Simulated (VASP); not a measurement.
# SnGeTe3 (Cmmm) in VASP: single point with PBE

Aim: the single point of SnGeTe3 with PBE.

All numbers are computed with VASP 6.6.1; they aren't measurements. Logs are shortened: lines on timing, memory, paths and dates and some standing lists are left out, and cuts for length are marked.

## 1. The cell of the first run

It takes space group Cmmm (No. 65, orthorhombic). Conventional cell: a = 5.921 Å, b = 12.504 Å, c = 5.327 Å, α = 90.00°, β = 90.00°, γ = 90.00°. Sn (site symmetry mmm) has 2 Ge at 2.66 Å and 4 Te at 2.96 to 3.06 Å within 3.5 Å. Ge (site symmetry mmm) has 2 Sn at 2.66 Å within 3.5 Å. Within 4.4 Å of Te (site symmetry m2m) lie 5 Te at 2.96 to 4.26 Å and 3 Sn at 3.06 to 4.36 Å and 2 Ge at 4.06 Å. Within 4.0 Å of Te (site symmetry mmm) lie 2 Sn at 2.96 Å and 2 Te at 3.19 Å and 4 Ge at 3.98 Å.

The cell was generated, and may not be a known phase.

## 2. Single point, PBE

INCAR reads:

```
SYSTEM = SnGeTe3
PREC = Accurate
ENCUT = 500
EDIFF = 1E-6
ISMEAR = 0
SIGMA = 0.2
LREAL = .FALSE.
LASPH = .TRUE.
NELM = 120
ALGO = Normal
ISIF = 2
LWAVE = .FALSE.
LCHARG = .FALSE.
GGA = PE
NBANDS = 31
GGA_COMPAT = .FALSE.
```

KPOINTS reads:

```
regular mesh
0
G
  3 3 3
  0 0 0
```

POSCAR reads:

```
SnGeTe3
1.0
    2.9604065753     -6.2519450107      0.0000000000
    2.9604065753      6.2519450107      0.0000000000
    0.0000000000      0.0000000000      5.3272834166
Sn Ge Te
1 1 3
Direct
    0.0000000000      0.0000000000      0.5000000000
    0.0000000000      0.0000000000      0.0000000000
    0.2445363080      0.7554636920      0.5000000000
    0.7554636920      0.2445363080      0.5000000000
    0.5000000000      0.5000000000      0.5000000000
```

Potentials or basis: VASP PAW PBE potentials, release 64 (Sn_d, Ge_d, Te).

Started as:

```sh
$ cat potpaw_PBE.64/Sn_d/POTCAR potpaw_PBE.64/Ge_d/POTCAR potpaw_PBE.64/Te/POTCAR > POTCAR
$ mpirun -np 1 vasp_std > vasp.out
```

OUTCAR:

```text
SYSTEM = SnGeTe3
   PREC = Accurate
   ENCUT = 500
   EDIFF = 1E-6
   ISMEAR = 0
   LREAL = .FALSE.
   LASPH = .TRUE.
   NELM = 120
   ISIF = 2
   GGA = PE

 ion  position               nearest neighbor table
   1  0.000  0.000  0.500-   2 2.66   2 2.66   5 2.96   5 2.96   4 3.06   3 3.06
   2  0.000  0.000  0.000-   1 2.66   1 2.66
   3  0.245  0.755  0.500-   4 2.96   4 2.96   1 3.06   5 3.19
   4  0.755  0.245  0.500-   3 2.96   3 2.96   1 3.06   5 3.19
   5  0.500  0.500  0.500-   1 2.96   1 2.96   4 3.19   3 3.19

  LATTYP: Found a base centered orthorhombic cell.
 ALAT       =     5.9208131506
 B/A-ratio  =     2.1118535078
 C/A-ratio  =     0.8997553682

  Lattice vectors:

 A1 = (   2.9604065753,  -6.2519450107,   0.0000000000)
 A2 = (   2.9604065753,   6.2519450107,   0.0000000000)
 A3 = (   0.0000000000,   0.0000000000,   5.3272834166)

Analysis of symmetry for initial positions (statically):
=====================================================================
 Subroutine PRICEL returns:
 Original cell was already a primitive cell.

 Routine SETGRP: Setting up the symmetry group for a
 base centered orthorhombic supercell.

 Subroutine GETGRP returns: Found  8 space group operations
 (whereof  8 operations were pure point group operations)
 out of a pool of  8 trial point group operations.

The static configuration has the point symmetry D_2h.

Analysis of symmetry for dynamics (positions and initial velocities):
=====================================================================
 Subroutine PRICEL returns:
 Original cell was already a primitive cell.

 Routine SETGRP: Setting up the symmetry group for a
 base centered orthorhombic supercell.

 Subroutine GETGRP returns: Found  8 space group operations
 (whereof  8 operations were pure point group operations)
 out of a pool of  8 trial point group operations.

The dynamic configuration has the point symmetry D_2h.

 Subroutine INISYM returns: Found  8 space group operations
 (whereof  8 operations are pure point group operations),
 and found     1 'primitive' translations

----------------------------------------------------------------------------------------

                                     Primitive cell

  volume of cell :     197.1979

  direct lattice vectors                    reciprocal lattice vectors
[... 76 lines left out ...]
   EDIFF  = 0.1E-05   stopping-criterion for ELM
   LREAL  =      F    real-space projection
   EDIFFG = 0.1E-04   stopping-criterion for IOM
   NSW    =      0    number of steps for IOM
   IBRION =     -1    ionic relax: 0-MD 1-quasi-New 2-CG
   NFREE  =      0    steps in history (QN), initial steepest desc. (CG)
   ISIF   =      2    stress and relaxation
   ISYM   =      2    0-nonsym 1-usesym 2-fastsym
   POTIM  = 0.5000    time-step for ionic-motion
   TEBEG  =    0.0;   TEEND  =   0.0 temperature during run
   PSTRESS=    0.0 pullay stress
   NELECT =      46.0000    total number of electrons
   NUPDOWN=      -1.0000    fix difference up-down
   EMIN   =  10.00;   EMAX   =-10.00  energy-range for DOS
   EFERMI =   0.00;   METHOD = LEGACY
   ISMEAR =     0;   SIGMA  =   0.20  broadening in eV -4-tet -1-fermi 0-gaus
   EFERMI_NEDOS =   21; number of points for ismear=-14 and -15
   IALGO  =     38    algorithm
   IMIX   =      4    mixing-type and parameters
     AMIX     =   0.40;   BMIX     =  1.00
     AMIX_MAG =   1.60;   BMIX_MAG =  1.00
  volume/ion in A,a.u.               =      39.44       266.15
  Fermi-wavevector in a.u.,A,eV,Ry     =   1.007767  1.904403 13.817992  1.015594
  Thomas-Fermi vector in A             =   2.140592
   LORBIT       =      0    0 simple, 1 ext, 2 COOP (PROOUT), +10 PAW based schemes
   GGA     = PE    functional components
   LHFCALC =     F    Hartree Fock is set to
   AEXX    =    0.0000 exact exchange contribution
   IVDW    =     0    specifies the selected vdW correction
   LEPSILON=     F    determine dielectric tensor
   LRPA    =     F    only Hartree local field effects (RPA)
 non-spin polarized calculation
 Gauss-broadening in eV      SIGMA  =   0.20
  energy-cutoff  :      500.00
  volume of cell :      197.20
 maximum number of plane-waves:      5033
 NGX is ok and might be reduce to    50

 number of electron      45.9999990 magnetization

 Free energy of the ion-electron system (eV)
  ---------------------------------------------------
  ext. energy  EPLUGINS =         0.00000000
  ---------------------------------------------------
  free energy    TOTEN  =       -15.79501683 eV

  energy without entropy =      -15.73628136  energy(sigma->0) =      -15.76564909

 E-fermi :   3.7503     XC(G=0):  -8.0372

 val. band max:        3.7111610774   @ k =   0.3333   0.0000   0.0000
 cond. band min:       3.9633499186   @ k =   0.3333   0.0000   0.3333
 fundamental gap:      0.2521888412
 Fermi energy:         3.7502594387

 k-point     1 :       0.0000    0.0000    0.0000
  band No.  band energies     occupation
      1     -21.6907      2.00000
      2     -21.6783      2.00000
      3     -21.6496      2.00000
      4     -21.6399      2.00000
      5     -21.6103      2.00000
      6     -18.2590      2.00000
[... 261 lines left out ...]
     30       8.5795      0.00000
     31       9.0094      0.00000

------------------------ aborting loop because EDIFF is reached ----------------------------------------

  FORCE on cell =-STRESS in cart. coord.  units (eV):
  Direction    XX          YY          ZZ          XY          YZ          ZX
  --------------------------------------------------------------------------------------
  -------------------------------------------------------------------------------------
  Total        0.2030306      0.9090175      0.1638862      0.0000000      0.0000000      0.0000000
  in kB        1.6495662      7.3855107      1.3315294      0.0000000      0.0000000      0.0000000
  external PRESSURE =       3.4555354 kB  Pullay stress =       0.0000000 kB

 VOLUME and BASIS-vectors are now :
 -----------------------------------------------------------------------------
  energy-cutoff  :      500.00
  volume of cell :      197.20
      direct lattice vectors                 reciprocal lattice vectors
     2.960406575 -6.251945011  0.000000000     0.168895720 -0.079975112  0.000000000
     2.960406575  6.251945011  0.000000000     0.168895720  0.079975112  0.000000000
     0.000000000  0.000000000  5.327283417     0.000000000  0.000000000  0.187712934

 POSITION                                       TOTAL-FORCE (eV/Angst)
 -----------------------------------------------------------------------------------
      0.00000      0.00000      2.66364         0.000000      0.000000      0.000000
      0.00000      0.00000      0.00000         0.000000      0.000000      0.000000
      2.96041      3.19429      2.66364         0.000000     -0.009845     -0.000000
      2.96041     -3.19429      2.66364         0.000000      0.009845      0.000000
      2.96041      0.00000      2.66364         0.000000      0.000000      0.000000
 -----------------------------------------------------------------------------------
    total drift:                                0.000000      0.000000     -0.000000

  FREE ENERGIE OF THE ION-ELECTRON SYSTEM (eV)
  ---------------------------------------------------
  free  energy   TOTEN  =       -15.7950168320 eV

  energy  without entropy=      -15.7362813565  energy(sigma->0) =      -15.76564909
```

stdout:

```text
POSCAR found type information on POSCAR SnGeTe
 POSCAR found :  3 types and       5 ions
 scaLAPACK will be used
 LDA part: xc-table for (Slater+PW92), standard interpolation
 POSCAR, INCAR and KPOINTS ok, starting setup
 FFT: planning ... GRIDC
 FFT: planning ... GRID_SOFT
 FFT: planning ... GRID
 WAVECAR not read
 entering main loop
```

Run time: 80 s. Hardware: 1 thread of Intel Xeon (Emerald Rapids), shared host; peak memory 0.32 GiB.

What came out:

- Free energy: -15.7950 eV
- Pressure: 0.3 GPa
- Largest force: 0.010 eV/Å
- Band gap on the k mesh: zero (bands 23 and 24 overlap by 0.53 eV)

Forces on the atoms (eV/Å):
```
Sn   0.000  0.000  0.000
Ge   0.000  0.000  0.000
Te   0.000 -0.010  0.000
Te   0.000  0.010  0.000
Te   0.000  0.000  0.000
```

Stress tensor (GPa, compression positive):
```
0.16 0.00 0.00
0.00 0.74 0.00
0.00 0.00 0.13
```

Caveat: the k points lie up to 0.39 Å⁻¹ apart, too coarse for converged energies and pressures of a metal; spin-orbit coupling is left out, which moves the levels of the heavy elements.

The gap in the log of VASP goes by the Fermi energy; the results here count the filled bands.